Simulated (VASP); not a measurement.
# NaCl (Fm-3m) in VASP: single point with LDA

Aim: the single point of NaCl with LDA.

Everything below comes from runs of VASP 6.6.1. Logs are shortened: lines on timing, memory, paths and dates and some standing lists are left out, and cuts for length are marked.

## Step 1: The cell of the first run

Symmetry: Fm-3m, No. 225, cubic system. The conventional cell has a = 5.464 Å, b = 5.464 Å, c = 5.464 Å, α = 90.00°, β = 90.00°, γ = 90.00°. Within 3.6 Å of Na (site symmetry m-3m) lie 6 Cl at 2.73 Å. Cl (site symmetry m-3m) has 6 Na at 2.73 Å within 3.6 Å.

## Step 2: Single point, LDA

Contents of INCAR:

```
SYSTEM = NaCl
PREC = Accurate ; ENCUT = 500
EDIFF = 1E-6 ; ISMEAR = 0
SIGMA = 0.02 ; LREAL = .False.
LASPH = .True. ; NELM = 120
ALGO = Normal ; ISIF = 2
LWAVE = .False. ; LCHARG = .False.
GGA = CA ; NBANDS = 22
GGA_COMPAT = .False.
```

Contents of KPOINTS:

```
Automatic mesh
0
Gamma
  6 6 4
  0 0 0
```

Contents of POSCAR:

```
NaCl
1.0
    3.8635256359      0.0000000000      0.0000000000
    0.0000000000      3.8635256359      0.0000000000
    0.0000000000      0.0000000000      5.4638503178
Na Cl
2 2
Direct
    0.0000000000      0.0000000000      0.0000000000
    0.5000000000      0.5000000000      0.5000000000
    0.5000000000      0.5000000000      0.0000000000
    0.0000000000      0.0000000000      0.5000000000
```

Potentials or basis: VASP PAW LDA potentials, release 64 (Na_pv, Cl).

The run is started by

```
cat potpaw_LDA.64/Na_pv/POTCAR potpaw_LDA.64/Cl/POTCAR > POTCAR
mpirun -np 1 vasp_std > vasp.out
```

OUTCAR:

```text
SYSTEM = NaCl
   PREC = Accurate
   ENCUT = 500
   EDIFF = 1E-6
   ISMEAR = 0
   LREAL = .False.
   LASPH = .True.
   NELM = 120
   ISIF = 2
   GGA = CA

 ion  position               nearest neighbor table
   1  0.000  0.000  0.000-
   2  0.500  0.500  0.500-
   3  0.500  0.500  0.000-
   4  0.000  0.000  0.500-

  LATTYP: Found a simple tetragonal cell.
 ALAT       =     3.8635256359
 C/A-ratio  =     1.4142135533

  Lattice vectors:

 A1 = (   3.8635256359,   0.0000000000,   0.0000000000)
 A2 = (   0.0000000000,   3.8635256359,   0.0000000000)
 A3 = (   0.0000000000,   0.0000000000,   5.4638503178)

Analysis of symmetry for initial positions (statically):
=====================================================================
 Subroutine PRICEL returns following result:

  LATTYP: Found a face centered cubic cell.
 ALAT       =     5.4638503353

  Lattice vectors:

 A1 = (  -1.9317628179,  -1.9317628179,  -2.7319251589)
 A2 = (   1.9317628179,  -1.9317628179,  -2.7319251589)
 A3 = (   0.0000000000,  -3.8635256359,   0.0000000000)

   2 primitive cells build up your supercell.

 Routine SETGRP: Setting up the symmetry group for a
 simple tetragonal supercell.

 Subroutine GETGRP returns: Found 16 space group operations
 (whereof 16 operations were pure point group operations)
 out of a pool of 16 trial point group operations.

The static configuration has the point symmetry D_4h.

Analysis of symmetry for dynamics (positions and initial velocities):
=====================================================================
 Subroutine PRICEL returns following result:

  LATTYP: Found a face centered cubic cell.
 ALAT       =     5.4638503353

  Lattice vectors:

 A1 = (  -1.9317628179,  -1.9317628179,  -2.7319251589)
 A2 = (   1.9317628179,  -1.9317628179,  -2.7319251589)
 A3 = (   0.0000000000,  -3.8635256359,   0.0000000000)

   2 primitive cells build up your supercell.

 Routine SETGRP: Setting up the symmetry group for a
 simple tetragonal supercell.

 Subroutine GETGRP returns: Found 16 space group operations
 (whereof 16 operations were pure point group operations)
 out of a pool of 16 trial point group operations.

The dynamic configuration has the point symmetry D_4h.

 Subroutine INISYM returns: Found 16 space group operations
 (whereof 16 operations are pure point group operations),
 and found     2 'primitive' translations

----------------------------------------------------------------------------------------

                                     Primitive cell

  volume of cell :      40.7790

  direct lattice vectors                    reciprocal lattice vectors
    -1.931762818 -1.931762818 -2.731925159    -0.258830947  0.000000000 -0.183021119
     1.931762818 -1.931762818 -2.731925159     0.258830947  0.000000000 -0.183021119
     0.000000000 -3.863525636  0.000000000     0.000000000 -0.258830947  0.183021119

  length of vectors
     3.863525624  3.863525624  3.863525636     0.317001876  0.317001876  0.317001876

  position of ions in fractional coordinates (direct lattice)
     0.000000000  0.000000000  0.000000000
     0.500000000  0.500000000  0.500000000

  ion indices of the primitive-cell ions
   primitive index   ion index
                 1           1
                 2           4

----------------------------------------------------------------------------------------

 KPOINTS: Automatic mesh

Automatic generation of k-mesh.
 Grid dimensions read from file:
 generate k-points for:    6    6    4

 Generating k-lattice:

  Cartesian coordinates                     Fractional coordinates (reciprocal lattice)
     0.043138491  0.000000000  0.000000000     0.166666667  0.000000000  0.000000000
     0.000000000  0.043138491  0.000000000     0.000000000  0.166666667  0.000000000
     0.000000000  0.000000000  0.045755280     0.000000000  0.000000000  0.250000000

  Length of vectors
     0.043138491  0.043138491  0.045755280

  Shift w.r.t. Gamma in fractional coordinates (k-lattice)
     0.000000000  0.000000000  0.000000000

 Subroutine IBZKPT returns following result:
 ===========================================

 Found     30 irreducible k-points:

 Following reciprocal coordinates:
            Coordinates               Weight
  0.000000  0.000000  0.000000      1.000000
  0.166667  0.000000  0.000000      4.000000
  0.333333  0.000000  0.000000      4.000000
  0.500000  0.000000  0.000000      2.000000
  0.166667  0.166667  0.000000      4.000000
  0.333333  0.166667  0.000000      8.000000
[... 16 lines left out ...]
  0.333333  0.000000  0.500000      4.000000
  0.500000  0.000000  0.500000      2.000000
 [... further k-points ...]
   k-points           NKPTS =     30   k-points in BZ     NKDIM =     30   number of bands    NBANDS=     22
   number of dos      NEDOS =    301   number of ions     NIONS =      4
   total plane-waves  NPLWV =  31360
   dimension x,y,z NGX =    28 NGY =   28 NGZ =   40
   dimension x,y,z NGXF=    56 NGYF=   56 NGZF=   80
   ions per type =               2   2
   NGX,Y,Z   is equivalent  to a cutoff of  12.05, 12.05, 12.17 a.u.
   NGXF,Y,Z  is equivalent  to a cutoff of  24.10, 24.10, 24.34 a.u.
 SYSTEM =  NaCl
   PREC   = accura    normal or accurate (medium, high low for compatibility)
   ISTART =      0    job   : 0-new  1-cont  2-samecut
   ICHARG =      2    charge: 1-file 2-atom 10-const
   ISPIN  =      1    spin polarized calculation?
   LNONCOLLINEAR =      F non collinear calculations
   LSORBIT =      F    spin-orbit coupling
   LASPH  =      T    aspherical Exc in radial PAW
   ENCUT  =  500.0 eV  36.75 Ry    6.06 a.u.   7.04  7.04  9.96*2*pi/ulx,y,z
   NELM   =    120;   NELMIN=  2; NELMDL= -5     # of ELM steps
   EDIFF  = 0.1E-05   stopping-criterion for ELM
   LREAL  =      F    real-space projection
   EDIFFG = 0.1E-04   stopping-criterion for IOM
   NSW    =      0    number of steps for IOM
   IBRION =     -1    ionic relax: 0-MD 1-quasi-New 2-CG
   NFREE  =      0    steps in history (QN), initial steepest desc. (CG)
   ISIF   =      2    stress and relaxation
   ISYM   =      2    0-nonsym 1-usesym 2-fastsym
   POTIM  = 0.5000    time-step for ionic-motion
   TEBEG  =    0.0;   TEEND  =   0.0 temperature during run
   PSTRESS=    0.0 pullay stress
   NELECT =      28.0000    total number of electrons
   NUPDOWN=      -1.0000    fix difference up-down
   EMIN   =  10.00;   EMAX   =-10.00  energy-range for DOS
   EFERMI =   0.00;   METHOD = LEGACY
   ISMEAR =     0;   SIGMA  =   0.02  broadening in eV -4-tet -1-fermi 0-gaus
   EFERMI_NEDOS =   21; number of points for ismear=-14 and -15
   IALGO  =     38    algorithm
   IMIX   =      4    mixing-type and parameters
     AMIX     =   0.40;   BMIX     =  1.00
     AMIX_MAG =   1.60;   BMIX_MAG =  1.00
  volume/ion in A,a.u.               =      20.39       137.60
  Fermi-wavevector in a.u.,A,eV,Ry     =   1.146319  2.166228 17.878689  1.314047
  Thomas-Fermi vector in A             =   2.283004
   LORBIT       =      0    0 simple, 1 ext, 2 COOP (PROOUT), +10 PAW based schemes
   GGA     = CA    functional components
   LHFCALC =     F    Hartree Fock is set to
   AEXX    =    0.0000 exact exchange contribution
   IVDW    =     0    specifies the selected vdW correction
   LEPSILON=     F    determine dielectric tensor
   LRPA    =     F    only Hartree local field effects (RPA)
 non-spin polarized calculation
 Gauss-broadening in eV      SIGMA  =   0.02
  energy-cutoff  :      500.00
  volume of cell :       81.56
 maximum number of plane-waves:      2112
   NGX = 15   NGY = 15   NGZ = 19

 number of electron      28.0000043 magnetization

 Free energy of the ion-electron system (eV)
  ---------------------------------------------------
  ext. energy  EPLUGINS =         0.00000000
  ---------------------------------------------------
  free energy    TOTEN  =       -14.77811161 eV

  energy without entropy =      -14.77811161  energy(sigma->0) =      -14.77811161

 E-fermi :  -0.1893     XC(G=0):  -9.1391

 val. band max:       -0.3558079847   @ k =   0.0000   0.0000   0.0000
 cond. band min:       4.7260781707   @ k =   0.0000   0.0000   0.0000
 fundamental gap:      5.0818861554
 Fermi energy:        -0.1893441304

 k-point     1 :       0.0000    0.0000    0.0000
  band No.  band energies     occupation
      1     -21.0157      2.00000
      2     -20.9962      2.00000
      3     -20.9962      2.00000
      4     -20.9833      2.00000
      5     -20.9833      2.00000
      6     -20.9833      2.00000
[... 14 lines left out ...]
     21      11.2712      0.00000
     22      12.9318      0.00000

 k-point     2 :       0.1667    0.0000    0.0000
  band No.  band energies     occupation
      1     -21.0131      2.00000
      2     -21.0021      2.00000
      3     -20.9945      2.00000
      4     -20.9910      2.00000
      5     -20.9850      2.00000
      6     -20.9833      2.00000
[... 14 lines left out ...]
     21      10.8731      0.00000
     22      12.3638      0.00000

 k-point     3 :       0.3333    0.0000    0.0000
  band No.  band energies     occupation
      1     -21.0132      2.00000
      2     -21.0071      2.00000
      3     -21.0063      2.00000
      4     -20.9906      2.00000
      5     -20.9901      2.00000
      6     -20.9842      2.00000
[... 14 lines left out ...]
     21      11.5960      0.00000
     22      11.6623      0.00000

 k-point     4 :       0.5000    0.0000    0.0000
  band No.  band energies     occupation
      1     -21.0169      2.00000
      2     -21.0169      2.00000
      3     -20.9978      2.00000
      4     -20.9978      2.00000
      5     -20.9866      2.00000
      6     -20.9866      2.00000
[... 14 lines left out ...]
     21      11.5245      0.00000
     22      11.5245      0.00000

 k-point     5 :       0.1667    0.1667    0.0000
  band No.  band energies     occupation
      1     -21.0108      2.00000
      2     -21.0011      2.00000
      3     -20.9990      2.00000
      4     -20.9946      2.00000
      5     -20.9865      2.00000
      6     -20.9865      2.00000
[... 14 lines left out ...]
     21      11.3226      0.00000
     22      11.4200      0.00000

 k-point     6 :       0.3333    0.1667    0.0000
  band No.  band energies     occupation
      1     -21.0110      2.00000
      2     -21.0072      2.00000
      3     -21.0048      2.00000
      4     -20.9950      2.00000
      5     -20.9908      2.00000
      6     -20.9880      2.00000
[... 14 lines left out ...]
     21      11.5048      0.00000
     22      12.0596      0.00000

 k-point     7 :       0.5000    0.1667    0.0000
  band No.  band energies     occupation
      1     -21.0152      2.00000
      2     -21.0152      2.00000
      3     -20.9974      2.00000
      4     -20.9974      2.00000
      5     -20.9904      2.00000
      6     -20.9904      2.00000
[... 324 lines left out ...]
      6     -20.9981      2.00000
[... 14 lines left out ...]
     21      12.5986      0.00000
     22      12.5986      0.00000

 k-point    21 :       0.0000    0.0000    0.5000
  band No.  band energies     occupation
      1     -21.0037      2.00000
      2     -21.0037      2.00000
      3     -20.9897      2.00000
      4     -20.9897      2.00000
      5     -20.9897      2.00000
      6     -20.9897      2.00000
[... 14 lines left out ...]
     21      12.1491      0.00000
     22      12.1491      0.00000

 k-point    22 :       0.1667    0.0000    0.5000
  band No.  band energies     occupation
      1     -21.0111      2.00000
      2     -21.0111      2.00000
      3     -20.9889      2.00000
      4     -20.9889      2.00000
      5     -20.9886      2.00000
      6     -20.9886      2.00000
[... 14 lines left out ...]
     21      11.5848      0.00000
     22      11.5848      0.00000

 k-point    23 :       0.3333    0.0000    0.5000
  band No.  band energies     occupation
      1     -21.0250      2.00000
      2     -21.0250      2.00000
      3     -20.9873      2.00000
      4     -20.9873      2.00000
      5     -20.9871      2.00000
      6     -20.9871      2.00000
[... 14 lines left out ...]
     21      10.8371      0.00000
     22      10.8371      0.00000

 k-point    24 :       0.5000    0.0000    0.5000
  band No.  band energies     occupation
      1     -21.0319      2.00000
      2     -21.0319      2.00000
      3     -20.9866      2.00000
      4     -20.9866      2.00000
      5     -20.9866      2.00000
      6     -20.9866      2.00000
[... 14 lines left out ...]
     21      10.6976      0.00000
     22      10.6976      0.00000

 [... further k-points ...]
[... 5 lines left out ...]
  --------------------------------------------------------------------------------------
  -------------------------------------------------------------------------------------
  Total       -0.0114607     -0.0114607     -0.0107667      0.0000000      0.0000000      0.0000000
  in kB       -0.2251415     -0.2251415     -0.2115084      0.0000000      0.0000000      0.0000000
  external PRESSURE =      -0.2205971 kB  Pullay stress =       0.0000000 kB

 VOLUME and BASIS-vectors are now :
 -----------------------------------------------------------------------------
  energy-cutoff  :      500.00
  volume of cell :       81.56
      direct lattice vectors                 reciprocal lattice vectors
     3.863525636  0.000000000  0.000000000     0.258830947  0.000000000  0.000000000
     0.000000000  3.863525636  0.000000000     0.000000000  0.258830947  0.000000000
     0.000000000  0.000000000  5.463850318     0.000000000  0.000000000  0.183021119

 POSITION                                       TOTAL-FORCE (eV/Angst)
 -----------------------------------------------------------------------------------
      0.00000      0.00000      0.00000        -0.000000     -0.000000      0.000000
      1.93176      1.93176      2.73193         0.000000      0.000000     -0.000000
      1.93176      1.93176      0.00000        -0.000000     -0.000000      0.000000
      0.00000      0.00000      2.73193        -0.000000      0.000000      0.000000
 -----------------------------------------------------------------------------------
    total drift:                                0.000000      0.000000      0.000000

  FREE ENERGIE OF THE ION-ELECTRON SYSTEM (eV)
  ---------------------------------------------------
  free  energy   TOTEN  =       -14.7781116052 eV

  energy  without entropy=      -14.7781116052  energy(sigma->0) =      -14.77811161
```

Run time: 22 s. Hardware: 1 thread of Intel Xeon 8481C, shared host; peak memory 0.17 GiB.

Results:

| Quantity | Value |
| --- | --- |
| Free energy | -14.7781 eV |
| Pressure | 0.0 GPa |
| Band gap on the k mesh | 5.08 eV |
